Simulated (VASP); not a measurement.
A run of VASP 6.6.1:

Contents of INCAR:

```
SYSTEM = FeS2
PREC = Accurate
ENCUT = 690
EDIFF = 1E-6
ISMEAR = 0
SIGMA = 0.1
LREAL = .FALSE.
LASPH = .TRUE.
NELM = 120
ALGO = Normal
ISIF = 2
LWAVE = .FALSE.
LCHARG = .TRUE.
GGA = PE
LELF = .TRUE.
LVHAR = .TRUE.
NBANDS = 37
GGA_COMPAT = .FALSE.
```

Contents of KPOINTS:

```
regular mesh
0
G
  4 4 6
  0 0 0
```

File POSCAR:

```
FeS2
1.0
    4.4337544182      0.0000000000      0.0000000000
    0.0000000000      5.4126108082      0.0000000000
    0.0000000000      0.0000000000      3.3874504851
Fe S
2 4
Direct
    0.5000000000      0.5000000000      0.5000000000
    0.0000000000      0.0000000000      0.0000000000
    0.2938318476      0.8747762125      0.5000000000
    0.7061681524      0.1252237875      0.5000000000
    0.2061681524      0.3747762125      0.0000000000
    0.7938318476      0.6252237875      0.0000000000
```

Potentials or basis: VASP PAW PBE potentials, release 64 (Fe_sv, S).

The run is started by

```sh
$ cat potpaw_PBE.64/Fe_sv/POTCAR potpaw_PBE.64/S/POTCAR > POTCAR
$ mpirun -np 1 vasp_std > vasp.out
```

Hardware: 1 thread of Intel(R) Xeon(R) Platinum 8259CL CPU @ 2.50GHz (Skylake/Cascade Lake) (shared host).

Question: How long does it take, and how much memory?

Answer: It took 2.9 min on 1 thread of Intel(R) Xeon(R) Platinum 8259CL CPU @ 2.50GHz (Skylake/Cascade Lake), with other jobs on the host, peak memory 0.3 GiB. Counts: scf iterations 15, k points 36.
